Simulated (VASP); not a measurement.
# SiMo12 in VASP: relaxation of the atoms with PBE

Aim: the relaxation of the atoms of SiMo12 with PBE.

Program: VASP 6.6.1. These are calculated values, not measurements. Logs are shortened: lines on timing, memory, paths and dates and some standing lists are left out, and cuts for length are marked.

### Step 1. The cell of the first run

The cell holds a slab with vacuum, 13 atoms: a = 5.474 Å, b = 5.474 Å, c = 19.808 Å, α = 90.00°, β = 90.00°, γ = 109.47°.

### Step 2. Relaxation of the atoms, PBE

INCAR

```
  PREC = Accurate
  ENCUT = 520
  EDIFF = 1E-7
  ISMEAR = 0
  SIGMA = 0.1
  LREAL = F
  LASPH = T
  NELM = 60
  ALGO = Normal
  ISIF = 2
  LWAVE = F
  LCHARG = F
  LDIPOL = T
  IDIPOL = 3
  DIPOL = 0.5 0.5 0.327
  GGA = PE
  IBRION = 2
  NSW = 36
  EDIFFG = -0.025
  KPAR = 4
```

KPOINTS

```
regular mesh
0
Gamma
  5 5 1
```

POSCAR

```
SiMo12
1.0
    5.4740909335      0.0000000000      0.0000000000
   -1.8246969778      5.1610224265      0.0000000000
    0.0000000000      0.0000000000     19.8082441207
Mo Si
12 1
Selective dynamics
Direct
    0.2500000000      0.2500000000      0.2019361219  F F F
    0.2500000000      0.7500000000      0.2019361219  F F F
    0.7500000000      0.2500000000      0.2019361219  F F F
    0.7500000000      0.7500000000      0.2019361219  F F F
    0.0000000000      0.0000000000      0.3106875864  F F F
    0.0000000000      0.5000000000      0.3106875864  F F F
    0.5000000000      0.0000000000      0.3106875864  F F F
    0.5000000000      0.5000000000      0.3106875864  F F F
    0.2500000000      0.2500000000      0.4194336494  F F F
    0.2500000000      0.7500000000      0.4194336494  F F F
    0.7500000000      0.2500000000      0.4194336494  F F F
    0.7500000000      0.7500000000      0.4194336494  F F F
    0.3333333333      0.5833333333      0.5216515918  F F T
```

Potentials or basis: VASP PAW PBE potentials, release 64 (Mo_sv, Si).

Launch:

```console
> cat potpaw_PBE.64/Mo_sv/POTCAR potpaw_PBE.64/Si/POTCAR > POTCAR
> mpirun -np 4 vasp_std > vasp.out
```

OUTCAR:

```text
PREC = Accurate
   ENCUT = 520
   EDIFF = 1E-7
   ISMEAR = 0
   LREAL = F
   LASPH = T
   NELM = 60
   ISIF = 2
   GGA = PE
   IBRION = 2
   NSW = 36
   EDIFFG = -0.025

 ion  position               nearest neighbor table
   1  0.250  0.250  0.202-   5 2.67   8 2.67   2 2.74   2 2.74   3 2.74   3 2.74   7 3.10   6 3.10
                             4 3.16   4 3.16
   2  0.250  0.750  0.202-   6 2.67   7 2.67   1 2.74   1 2.74   4 2.74   4 2.74   5 3.10   8 3.10
                             3 3.16   3 3.16
   3  0.750  0.250  0.202-   6 2.67   7 2.67   4 2.74   4 2.74   1 2.74   1 2.74   5 3.10   8 3.10
                             2 3.16   2 3.16
   4  0.750  0.750  0.202-   5 2.67   8 2.67   3 2.74   3 2.74   2 2.74   2 2.74   7 3.10   6 3.10
                             1 3.16   1 3.16
   5  0.000  0.000  0.311-   9 2.67  12 2.67   1 2.67   4 2.67   6 2.74   6 2.74   7 2.74   7 2.74
                            11 3.10  10 3.10   3 3.10   2 3.10   8 3.16   8 3.16
   6  0.000  0.500  0.311-  10 2.67  11 2.67   2 2.67   3 2.67   5 2.74   5 2.74   8 2.74   8 2.74
                             9 3.10  12 3.10   1 3.10   4 3.10   7 3.16   7 3.16
   7  0.500  0.000  0.311-  10 2.67  11 2.67   2 2.67   3 2.67   8 2.74   8 2.74   5 2.74   5 2.74
                             9 3.10  12 3.10   1 3.10   4 3.10   6 3.16   6 3.16
   8  0.500  0.500  0.311-   9 2.67  12 2.67   1 2.67   4 2.67   7 2.74   7 2.74   6 2.74   6 2.74
                            11 3.10  10 3.10   3 3.10   2 3.10   5 3.16   5 3.16
   9  0.250  0.250  0.419-  13 2.66   8 2.67   5 2.67  10 2.74  10 2.74  11 2.74  11 2.74   6 3.10
                             7 3.10  12 3.16  12 3.16
  10  0.250  0.750  0.419-  13 2.33   7 2.67   6 2.67   9 2.74   9 2.74  12 2.74  12 2.74   8 3.10
                             5 3.10  11 3.16  11 3.16
  11  0.750  0.250  0.419-   6 2.67   7 2.67  12 2.74  12 2.74   9 2.74   9 2.74   5 3.10   8 3.10
                            10 3.16  10 3.16
  12  0.750  0.750  0.419-   5 2.67   8 2.67  11 2.74  11 2.74  10 2.74  10 2.74  13 2.96   6 3.10
                             7 3.10   9 3.16   9 3.16
  13  0.333  0.583  0.522-  10 2.33   9 2.66  12 2.96

  LATTYP: Found a base centered orthorhombic cell.
 ALAT       =     6.3209357480
 B/A-ratio  =     1.4142135624
 C/A-ratio  =     3.1337518542

  Lattice vectors:

 A1 = (   5.4740909335,   0.0000000000,   0.0000000000)
 A2 = (  -1.8246969778,   5.1610224265,   0.0000000000)
 A3 = (   0.0000000000,   0.0000000000,  19.8082441207)

Analysis of symmetry for initial positions (statically):
=====================================================================
 Subroutine PRICEL returns:
 Original cell was already a primitive cell.

 Routine SETGRP: Setting up the symmetry group for a
 base centered orthorhombic supercell.

 Subroutine GETGRP returns: Found  1 space group operations
[... 163 lines left out ...]
  Fermi-wavevector in a.u.,A,eV,Ry     =   1.104807  2.087782 16.607250  1.220598
  Thomas-Fermi vector in A             =   2.241285
   LORBIT       =      0    0 simple, 1 ext, 2 COOP (PROOUT), +10 PAW based schemes
   GGA     = PE    functional components
   LHFCALC =     F    Hartree Fock is set to
   AEXX    =    0.0000 exact exchange contribution
   IVDW    =     0    specifies the selected vdW correction
   LEPSILON=     F    determine dielectric tensor
   LRPA    =     F    only Hartree local field effects (RPA)
 conjugate gradient relaxation of ions
 non-spin polarized calculation
 Gauss-broadening in eV      SIGMA  =   0.10
  energy-cutoff  :      520.00
  volume of cell :      559.62
 maximum number of plane-waves:     15102
 NGX is ok and might be reduce to    42

 dipolmoment           0.000000      0.000000     -0.014234 electrons x Angstroem

--------------------------------------- Ionic step        1  -------------------------------------------

 number of electron     171.9999986 magnetization

 Free energy of the ion-electron system (eV)
  ---------------------------------------------------
  ext. energy  EPLUGINS =         0.00000000
  ---------------------------------------------------
  free energy    TOTEN  =      -126.56132379 eV

  energy without entropy =     -126.50119685  energy(sigma->0) =     -126.53126032

------------------------ aborting loop because EDIFF is reached ----------------------------------------

  FORCE on cell =-STRESS in cart. coord.  units (eV):
  Direction    XX          YY          ZZ          XY          YZ          ZX
  --------------------------------------------------------------------------------------
  -------------------------------------------------------------------------------------
  Total       -9.3884958     -7.8391351      2.6007264     -1.1620794     -1.7404164      1.8617482
  in kB      -26.8789851    -22.4432114      7.4458025     -3.3269989     -4.9827604      5.3301298
  external PRESSURE =     -13.9587980 kB  Pullay stress =       0.0000000 kB
[... 81 lines left out ...]
--------------------------------------- Ionic step        3  -------------------------------------------

 number of electron     171.9999986 magnetization

 dipolmoment           0.000000      0.000000      0.057370 electrons x Angstroem

 Free energy of the ion-electron system (eV)
  ---------------------------------------------------
  ext. energy  EPLUGINS =         0.00000000
  ---------------------------------------------------
  free energy    TOTEN  =      -126.56156005 eV

  energy without entropy =     -126.50143719  energy(sigma->0) =     -126.53149862

 E-fermi :   1.4397     XC(G=0):  -5.8995

 val. band max:        1.4306725265   @ k =   0.2000  -0.4000   0.0000
 cond. band min:       1.4500819626   @ k =  -0.2000   0.2000   0.0000
 fundamental gap:      0.0194094361
 Fermi energy:         1.4396708162

 k-point     1 :       0.0000    0.0000    0.0000
  band No.  band energies     occupation
      1     -59.7624      2.00000
      2     -59.5926      2.00000
      3     -59.5719      2.00000
      4     -59.5215      2.00000
      5     -59.5011      2.00000
      6     -59.4525      2.00000
[... 1302 lines left out ...]
     97       2.3556      0.00000
     98       2.3681      0.00000
 [bands above 98 left out]

------------------------ aborting loop because EDIFF is reached ----------------------------------------

 vacuum level on the upper side and lower side of the slab       (xc-potential included)         0.061        -0.302

  FORCE on cell =-STRESS in cart. coord.  units (eV):
  Direction    XX          YY          ZZ          XY          YZ          ZX
  --------------------------------------------------------------------------------------
  -------------------------------------------------------------------------------------
  Total       -9.4264684     -7.8995291      2.4297871     -1.1307924     -1.7005050      1.8180245
  in kB      -26.9876995    -22.6161175      6.9564085     -3.2374252     -4.8684954      5.2049503
  external PRESSURE =     -14.2158028 kB  Pullay stress =       0.0000000 kB
[... 28 lines left out ...]
  FREE ENERGIE OF THE ION-ELECTRON SYSTEM (eV)
  ---------------------------------------------------
  free  energy   TOTEN  =      -126.5615600513 eV

  energy  without entropy=     -126.5014371929  energy(sigma->0) =     -126.53149862

 reached required accuracy - stopping structural energy minimisation

 vacuum level on the upper side and lower side of the slab         6.349         5.975
```

OSZICAR:

```text
N       E                     dE             d eps       ncg     rms          rms(c)
DAV:   1     0.184998850721E+04    0.18500E+04   -0.10799E+05  3414   0.151E+03
DAV:   2    -0.587646007375E+02   -0.19088E+04   -0.18615E+04  3034   0.453E+02
DAV:   3    -0.133150856287E+03   -0.74386E+02   -0.71088E+02  3636   0.751E+01
[... 50 lines left out ...]
DAV:   4    -0.126561563011E+03    0.16341E-04   -0.95849E-05  3580   0.435E-02    0.137E-02
DAV:   5    -0.126561562598E+03    0.41246E-06   -0.35568E-05  3476   0.220E-02    0.111E-02
DAV:   6    -0.126561560353E+03    0.22459E-05   -0.10996E-05  3404   0.137E-02    0.475E-03
DAV:   7    -0.126561560127E+03    0.22503E-06   -0.23749E-06  3132   0.701E-03    0.247E-03
DAV:   8    -0.126561560051E+03    0.76150E-07   -0.55470E-07  2676   0.351E-03
   3 F= -.12656156E+03 E0= -.12653150E+03  d E =-.236263E-03
```

CONTCAR:

```text
SiMo12
   1.00000000000000
     5.4740909335000003    0.0000000000000000    0.0000000000000000
    -1.8246969778000000    5.1610224264999998    0.0000000000000000
     0.0000000000000000    0.0000000000000000   19.8082441206999995
  Mo              Si
    12     1
Selective dynamics
Direct
[... 16 lines left out ...]
  0.00000000E+00  0.00000000E+00  0.00000000E+00
  0.00000000E+00  0.00000000E+00  0.00000000E+00
  0.00000000E+00  0.00000000E+00  0.00000000E+00
  0.00000000E+00  0.00000000E+00  0.00000000E+00
  0.00000000E+00  0.00000000E+00  0.00000000E+00
  0.00000000E+00  0.00000000E+00  0.00000000E+00
  0.00000000E+00  0.00000000E+00  0.00000000E+00
  0.00000000E+00  0.00000000E+00  0.00000000E+00
  0.00000000E+00  0.00000000E+00  0.00000000E+00
  0.00000000E+00  0.00000000E+00  0.00000000E+00
  0.00000000E+00  0.00000000E+00  0.00000000E+00
```

It took 13 min on 4 MPI ranks of Intel Xeon 6975P-C (Granite Rapids), shared host; peak memory 0.97 GiB.

Results:

```yaml
Free_energy: -126.5616 eV
Energy_gained_by_relaxing: 0.0 meV/atom
Ionic_steps: 3
Band_gap_on_the_k_mesh: zero (bands 86 and 87 overlap by 1.62 eV)
```

Step by step:
```tsv
step	energy change (eV)	largest force on free atoms (eV/Å)	pressure (GPa)
1	0.0000	0.0738	-1.40
2	-0.0002	0.0337	-1.41
3	-0.0002	0.0058	-1.42
```

Final structure:
```
CELL_PARAMETERS angstrom
5.47409 0.00000 0.00000
-1.82470 5.16102 0.00000
0.00000 0.00000 19.80824
ATOMIC_POSITIONS crystal
Mo 0.25000 0.25000 0.20194
Mo 0.25000 0.75000 0.20194
Mo 0.75000 0.25000 0.20194
Mo 0.75000 0.75000 0.20194
Mo 0.00000 0.00000 0.31069
Mo 0.00000 0.50000 0.31069
Mo 0.50000 0.00000 0.31069
Mo 0.50000 0.50000 0.31069
Mo 0.25000 0.25000 0.41943
Mo 0.25000 0.75000 0.41943
Mo 0.75000 0.25000 0.41943
Mo 0.75000 0.75000 0.41943
Si 0.33333 0.58333 0.52201
```
